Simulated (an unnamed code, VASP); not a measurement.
**One calculation of AlN, two programs**

INCAR

```
SYSTEM = AlN
  PREC = Accurate
  ENCUT = 600
  EDIFF = 1E-7
  ISMEAR = 0
  SIGMA = 0.02
  LREAL = .FALSE.
  LASPH = .TRUE.
  NELM = 120
  ALGO = Normal
  ISIF = 3
  LWAVE = .FALSE.
  LCHARG = .FALSE.
  GGA = PS
  IBRION = 2
  NSW = 100
  EDIFFG = -0.002
  GGA_COMPAT = .FALSE.
  NELMIN = 4
```

Contents of KPOINTS:

```
Automatic mesh
0
G
  10 10 10
  0 0 0
```

File POSCAR:

```
AlN
1.0
    0.0000000000      2.1839935600      2.1839935600
    2.1839935600      0.0000000000      2.1839935600
    2.1839935600      2.1839935600      0.0000000000
Al N
1 1
Direct
    0.0000000000      0.0000000000      0.0000000000
    0.2500000000      0.2500000000      0.2500000000
```

Input for the unnamed code:

```yaml
crystal:
  lattice:
    - [0.0, 2.18399356, 2.18399356]
    - [2.18399356, 0.0, 2.18399356]
    - [2.18399356, 2.18399356, 0.0]
  atoms:
    - { symbol: Al, position: [0.0, 0.0, 0.0] }
    - { symbol: "N", position: [0.25, 0.25, 0.25] }
basis:
  ecutwfc: 420
kpoints:
  mp_grid: { grid: [10, 10, 10] }
hamiltonian:
  xc: pbesol
  pseudopotentials: { kind: paw, paw: { folder: soft_1 } }
scf:
  occupations: { method: gaussian, width: 0.02 }
output:
  forces: true
  stress: true
  eigenvalues: true
  write_density: true
  write_potential: true
  elf: true
  volumetric_format: npy
relax:
  adjacent_minimum: "off"
  f_tol: 0.002
  max_steps: 80
  cell: { stress_tol: 0.02 }
```

Alike in both runs: task relaxation of cell and atoms; functional PBEsol; k mesh 10 × 10 × 10; occupations gaussian, width 0.02 eV; no spin polarisation.

```csv
,VASP,unnamed code
version,VASP 6.6.1,unnamed code
potentials or method,"VASP PAW PBE potentials, release 64 (Al, N)","scalar-relativistic, plane waves, PAW"
plane-wave cutoff (eV),600,420
valence electrons in the cell,8,8
```

The unnamed code gave:

```
gap on the k mesh at the Fermi level, each at its own relaxed structure (eV)  : 3.19
relaxed volume (Å³/atom)                                                      : 10.48
relaxed length of the cell vector where the two differ most in proportion (Å) : 3.095
```

Task: Which values does VASP return?

Result: gap on the k mesh at the Fermi level, each at its own relaxed structure (eV): 3.18; relaxed volume (Å³/atom): 10.48; relaxed length of the cell vector where the two differ most in proportion (Å): 3.095.

VASP's potentials were made for PBE, not for PBEsol, and the unnamed code warns of the same on its side.

Cost of the runs:

- unnamed code: 4.9 s of wall time on 2 threads of an Intel Xeon Platinum 8375C (Ice Lake), started by `dft run input.yaml --threads 2 --pin off --max-ram 5120MiB --backend cpu --events-out ev --progress --plain --runs-dir out`.

Each time is that of a single run on a host shared with other jobs, which can slow it. The unnamed code's time covers its whole relaxation, of 6 steps. The unnamed code was a development build. These times show the scale of the cost.
